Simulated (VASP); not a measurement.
# BaTiO3 (Pm-3m) in VASP: single point with PBEsol

Aim: the single point of BaTiO3 with PBEsol.

Program: VASP 6.6.1. These are calculated values, not measurements. Logs are shortened: lines on timing, memory, paths and dates and some standing lists are left out, and cuts for length are marked.

## (1) The cell of the first run

It takes space group Pm-3m (No. 221, cubic). The conventional cell has a = 3.970 Å, b = 3.970 Å, c = 3.970 Å, α = 90.00°, β = 90.00°, γ = 90.00°. Within 3.7 Å of Ba (site symmetry m-3m) lie 12 O at 2.81 Å and 8 Ti at 3.44 Å. Within 2.6 Å of O (site symmetry 4/mmm) lie 2 Ti at 1.99 Å. Ti (site symmetry m-3m) has 6 O at 1.99 Å within 2.6 Å.

## (2) Single point, PBEsol

The input, INCAR:

```
  PREC = Accurate
  ENCUT = 1340
  EDIFF = 1E-6
  ISMEAR = 0
  SIGMA = 0.02
  LREAL = F
  LASPH = T
  NELM = 120
  ALGO = Normal
  ISIF = 2
  LWAVE = F
  LCHARG = F
  GGA = PS
  NBANDS = 28
  GGA_COMPAT = F
```

The input, KPOINTS:

```
Automatic mesh
0
Gamma
  8 8 8
```

The input, POSCAR:

```
BaTiO3
1.0
    3.9701864740      0.0000000000      0.0000000000
    0.0000000000      3.9701864740      0.0000000000
    0.0000000000      0.0000000000      3.9701864740
Ba O Ti
1 3 1
Direct
    0.0000000000      0.0000000000      0.0000000000
    0.5000000000      0.5000000000      0.0000000000
    0.0000000000      0.5000000000      0.5000000000
    0.5000000000      0.0000000000      0.5000000000
    0.5000000000      0.5000000000      0.5000000000
```

Potentials or basis: VASP PAW PBE potentials, release 64 (Ba_sv, O_h, Ti_sv).

Run with:

```
> cat potpaw_PBE.64/Ba_sv/POTCAR potpaw_PBE.64/O_h/POTCAR potpaw_PBE.64/Ti_sv/POTCAR > POTCAR
> mpirun -np 1 vasp_std > vasp.out
```

OUTCAR:

```text
PREC = Accurate
   ENCUT = 1340
   EDIFF = 1E-6
   ISMEAR = 0
   LREAL = F
   LASPH = T
   NELM = 120
   ISIF = 2
   GGA = PS

 ion  position               nearest neighbor table
   1  0.000  0.000  0.000-   2 2.81   3 2.81   4 2.81   3 2.81   4 2.81   2 2.81   3 2.81   3 2.81
                             2 2.81   4 2.81   4 2.81   2 2.81   5 3.44   5 3.44   5 3.44   5 3.44
   2  0.500  0.500  0.000-   5 1.99   5 1.99   1 2.81   1 2.81   1 2.81   1 2.81
   3  0.000  0.500  0.500-   5 1.99   5 1.99   1 2.81   1 2.81   1 2.81   1 2.81
   4  0.500  0.000  0.500-   5 1.99   5 1.99   1 2.81   1 2.81   1 2.81   1 2.81
   5  0.500  0.500  0.500-   2 1.99   3 1.99   4 1.99   2 1.99   4 1.99   3 1.99   1 3.44   1 3.44
                             1 3.44   1 3.44   1 3.44   1 3.44   1 3.44   1 3.44

  LATTYP: Found a simple cubic cell.
 ALAT       =     3.9701864740

  Lattice vectors:

 A1 = (   3.9701864740,   0.0000000000,   0.0000000000)
 A2 = (   0.0000000000,   3.9701864740,   0.0000000000)
 A3 = (   0.0000000000,   0.0000000000,   3.9701864740)

Analysis of symmetry for initial positions (statically):
=====================================================================
 Subroutine PRICEL returns:
 Original cell was already a primitive cell.

 Routine SETGRP: Setting up the symmetry group for a
 simple cubic supercell.

 Subroutine GETGRP returns: Found 48 space group operations
 (whereof 48 operations were pure point group operations)
 out of a pool of 48 trial point group operations.

The static configuration has the point symmetry O_h .

Analysis of symmetry for dynamics (positions and initial velocities):
=====================================================================
 Subroutine PRICEL returns:
 Original cell was already a primitive cell.

 Routine SETGRP: Setting up the symmetry group for a
 simple cubic supercell.

 Subroutine GETGRP returns: Found 48 space group operations
 (whereof 48 operations were pure point group operations)
 out of a pool of 48 trial point group operations.

The dynamic configuration has the point symmetry O_h .

 Subroutine INISYM returns: Found 48 space group operations
 (whereof 48 operations are pure point group operations),
 and found     1 'primitive' translations

----------------------------------------------------------------------------------------

                                     Primitive cell

  volume of cell :      62.5796

  direct lattice vectors                    reciprocal lattice vectors
     3.970186474  0.000000000  0.000000000     0.251877338  0.000000000  0.000000000
     0.000000000  3.970186474  0.000000000     0.000000000  0.251877338  0.000000000
     0.000000000  0.000000000  3.970186474     0.000000000  0.000000000  0.251877338

  length of vectors
     3.970186474  3.970186474  3.970186474     0.251877338  0.251877338  0.251877338

  position of ions in fractional coordinates (direct lattice)
     0.000000000  0.000000000  0.000000000
     0.500000000  0.500000000  0.000000000
     0.000000000  0.500000000  0.500000000
     0.500000000  0.000000000  0.500000000
     0.500000000  0.500000000  0.500000000

  ion indices of the primitive-cell ions
   primitive index   ion index
                 1           1
                 2           2
                 3           3
                 4           4
                 5           5

----------------------------------------------------------------------------------------

 KPOINTS: Automatic mesh

Automatic generation of k-mesh.
 Grid dimensions read from file:
 generate k-points for:    8    8    8

 Generating k-lattice:

  Cartesian coordinates                     Fractional coordinates (reciprocal lattice)
     0.031484667  0.000000000  0.000000000     0.125000000  0.000000000  0.000000000
     0.000000000  0.031484667  0.000000000     0.000000000  0.125000000  0.000000000
     0.000000000  0.000000000  0.031484667     0.000000000  0.000000000  0.125000000

  Length of vectors
     0.031484667  0.031484667  0.031484667

  Shift w.r.t. Gamma in fractional coordinates (k-lattice)
     0.000000000  0.000000000  0.000000000

 Subroutine IBZKPT returns following result:
 ===========================================

 Found     35 irreducible k-points:

 Following reciprocal coordinates:
            Coordinates               Weight
  0.000000  0.000000  0.000000      1.000000
  0.125000  0.000000  0.000000      6.000000
  0.250000  0.000000  0.000000      6.000000
  0.375000  0.000000  0.000000      6.000000
  0.500000  0.000000  0.000000      3.000000
  0.125000  0.125000  0.000000     12.000000
[... 16 lines left out ...]
  0.375000  0.375000  0.125000     24.000000
  0.500000  0.375000  0.125000     24.000000
 [... further k-points ...]
   k-points           NKPTS =     35   k-points in BZ     NKDIM =     35   number of bands    NBANDS=     28
   number of dos      NEDOS =    301   number of ions     NIONS =      5
   total plane-waves  NPLWV = 110592
   dimension x,y,z NGX =    48 NGY =   48 NGZ =   48
   dimension x,y,z NGXF=    96 NGYF=   96 NGZF=   96
   ions per type =               1   3   1
   NGX,Y,Z   is equivalent  to a cutoff of  20.10, 20.10, 20.10 a.u.
   NGXF,Y,Z  is equivalent  to a cutoff of  40.20, 40.20, 40.20 a.u.
 SYSTEM =  unknown system
   PREC   = accura    normal or accurate (medium, high low for compatibility)
   ISTART =      0    job   : 0-new  1-cont  2-samecut
   ICHARG =      2    charge: 1-file 2-atom 10-const
   ISPIN  =      1    spin polarized calculation?
   LNONCOLLINEAR =      F non collinear calculations
   LSORBIT =      F    spin-orbit coupling
   LASPH  =      T    aspherical Exc in radial PAW
   ENCUT  = 1340.0 eV  98.49 Ry    9.92 a.u.  11.85 11.85 11.85*2*pi/ulx,y,z
   NELM   =    120;   NELMIN=  2; NELMDL= -5     # of ELM steps
   EDIFF  = 0.1E-05   stopping-criterion for ELM
   LREAL  =      F    real-space projection
   EDIFFG = 0.1E-04   stopping-criterion for IOM
   NSW    =      0    number of steps for IOM
   IBRION =     -1    ionic relax: 0-MD 1-quasi-New 2-CG
   NFREE  =      0    steps in history (QN), initial steepest desc. (CG)
   ISIF   =      2    stress and relaxation
   ISYM   =      2    0-nonsym 1-usesym 2-fastsym
   POTIM  = 0.5000    time-step for ionic-motion
   TEBEG  =    0.0;   TEEND  =   0.0 temperature during run
   PSTRESS=    0.0 pullay stress
   NELECT =      40.0000    total number of electrons
   NUPDOWN=      -1.0000    fix difference up-down
   EMIN   =  10.00;   EMAX   =-10.00  energy-range for DOS
   EFERMI =   0.00;   METHOD = LEGACY
   ISMEAR =     0;   SIGMA  =   0.02  broadening in eV -4-tet -1-fermi 0-gaus
   EFERMI_NEDOS =   21; number of points for ismear=-14 and -15
   IALGO  =     38    algorithm
   IMIX   =      4    mixing-type and parameters
     AMIX     =   0.40;   BMIX     =  1.00
     AMIX_MAG =   1.60;   BMIX_MAG =  1.00
  volume/ion in A,a.u.               =      12.52        84.46
  Fermi-wavevector in a.u.,A,eV,Ry     =   1.410210  2.664911 27.057817  1.988693
  Thomas-Fermi vector in A             =   2.532187
   LORBIT       =      0    0 simple, 1 ext, 2 COOP (PROOUT), +10 PAW based schemes
   GGA     = PS    functional components
   LHFCALC =     F    Hartree Fock is set to
   AEXX    =    0.0000 exact exchange contribution
   IVDW    =     0    specifies the selected vdW correction
   LEPSILON=     F    determine dielectric tensor
   LRPA    =     F    only Hartree local field effects (RPA)
 non-spin polarized calculation
 Gauss-broadening in eV      SIGMA  =   0.02
  energy-cutoff  :     1340.00
  volume of cell :       62.58
 maximum number of plane-waves:      7012
 NGX is ok and might be reduce to    48
   NGX = 23   NGY = 23   NGZ = 23

 number of electron      40.0000003 magnetization

 Free energy of the ion-electron system (eV)
  ---------------------------------------------------
  ext. energy  EPLUGINS =         0.00000000
  ---------------------------------------------------
  free energy    TOTEN  =       -42.00033522 eV

  energy without entropy =      -42.00033522  energy(sigma->0) =      -42.00033522

 E-fermi :   4.3529     XC(G=0): -11.6507

 val. band max:        4.2454005187   @ k =   0.5000   0.5000   0.5000
 cond. band min:       5.9947012475   @ k =   0.0000   0.0000   0.0000
 fundamental gap:      1.7493007287
 Fermi energy:         4.3528937656

 k-point     1 :       0.0000    0.0000    0.0000
  band No.  band energies     occupation
      1     -52.0186      2.00000
      2     -28.3566      2.00000
      3     -28.3566      2.00000
      4     -28.3566      2.00000
      5     -20.4572      2.00000
      6     -12.6206      2.00000
[... 20 lines left out ...]
     27       9.1901      0.00000
     28      11.7071      0.00000

 k-point     2 :       0.1250    0.0000    0.0000
  band No.  band energies     occupation
      1     -52.0184      2.00000
      2     -28.3656      2.00000
      3     -28.3563      2.00000
      4     -28.3563      2.00000
      5     -20.4372      2.00000
      6     -12.6336      2.00000
[... 20 lines left out ...]
     27       9.5134      0.00000
     28      12.0927      0.00000

 k-point     3 :       0.2500    0.0000    0.0000
  band No.  band energies     occupation
      1     -52.0180      2.00000
      2     -28.3871      2.00000
      3     -28.3554      2.00000
      4     -28.3554      2.00000
      5     -20.3880      2.00000
      6     -12.7190      2.00000
[... 20 lines left out ...]
     27      10.3675      0.00000
     28      12.6866      0.00000

 k-point     4 :       0.3750    0.0000    0.0000
  band No.  band energies     occupation
      1     -52.0176      2.00000
      2     -28.4084      2.00000
      3     -28.3546      2.00000
      4     -28.3546      2.00000
      5     -20.3376      2.00000
      6     -12.8477      2.00000
[... 578 lines left out ...]
     27      12.6733      0.00000
     28      12.8713      0.00000

 k-point    23 :       0.3750    0.3750    0.1250
  band No.  band energies     occupation
      1     -52.0164      2.00000
      2     -28.4048      2.00000
      3     -28.4043      2.00000
      4     -28.3612      2.00000
      5     -20.2446      2.00000
      6     -12.3678      2.00000
[... 20 lines left out ...]
     27      12.6033      0.00000
     28      13.2433      0.00000

 k-point    24 :       0.5000    0.3750    0.1250
  band No.  band energies     occupation
      1     -52.0163      2.00000
      2     -28.4132      2.00000
      3     -28.4040      2.00000
      4     -28.3608      2.00000
      5     -20.2306      2.00000
      6     -12.3096      2.00000
[... 20 lines left out ...]
     27      12.5110      0.00000
     28      13.3717      0.00000

 [... further k-points ...]

------------------------ aborting loop because EDIFF is reached ----------------------------------------

  FORCE on cell =-STRESS in cart. coord.  units (eV):
  Direction    XX          YY          ZZ          XY          YZ          ZX
  --------------------------------------------------------------------------------------
  -------------------------------------------------------------------------------------
  Total        0.7038904      0.7038904      0.7038904      0.0000000      0.0000000     -0.0000000
  in kB       18.0211675     18.0211675     18.0211675      0.0000000      0.0000000     -0.0000000
  external PRESSURE =      18.0211675 kB  Pullay stress =       0.0000000 kB

 VOLUME and BASIS-vectors are now :
 -----------------------------------------------------------------------------
  energy-cutoff  :     1340.00
  volume of cell :       62.58
      direct lattice vectors                 reciprocal lattice vectors
     3.970186474  0.000000000  0.000000000     0.251877338  0.000000000  0.000000000
     0.000000000  3.970186474  0.000000000     0.000000000  0.251877338  0.000000000
     0.000000000  0.000000000  3.970186474     0.000000000  0.000000000  0.251877338

 POSITION                                       TOTAL-FORCE (eV/Angst)
 -----------------------------------------------------------------------------------
      0.00000      0.00000      0.00000         0.000000      0.000000      0.000000
      1.98509      1.98509      0.00000         0.000000      0.000000      0.000000
      0.00000      1.98509      1.98509         0.000000      0.000000      0.000000
      1.98509      0.00000      1.98509         0.000000      0.000000      0.000000
      1.98509      1.98509      1.98509         0.000000      0.000000      0.000000
 -----------------------------------------------------------------------------------
    total drift:                                0.000000     -0.000000     -0.000000

  FREE ENERGIE OF THE ION-ELECTRON SYSTEM (eV)
  ---------------------------------------------------
  free  energy   TOTEN  =       -42.0003352242 eV

  energy  without entropy=      -42.0003352242  energy(sigma->0) =      -42.00033522
```

It took 1.7 min on 1 thread of Intel Xeon 6975P-C (Granite Rapids), shared host; peak memory 0.49 GiB.

What came out:

* Free energy: -42.0003 eV
* Pressure: 1.8 GPa
* Band gap on the k mesh: 1.75 eV (least direct gap 1.87 eV)

Caveat: the PAW data sets were made with another functional, which shifts forces and pressure a little; spin-orbit coupling is left out, which moves the levels of the heavy elements.
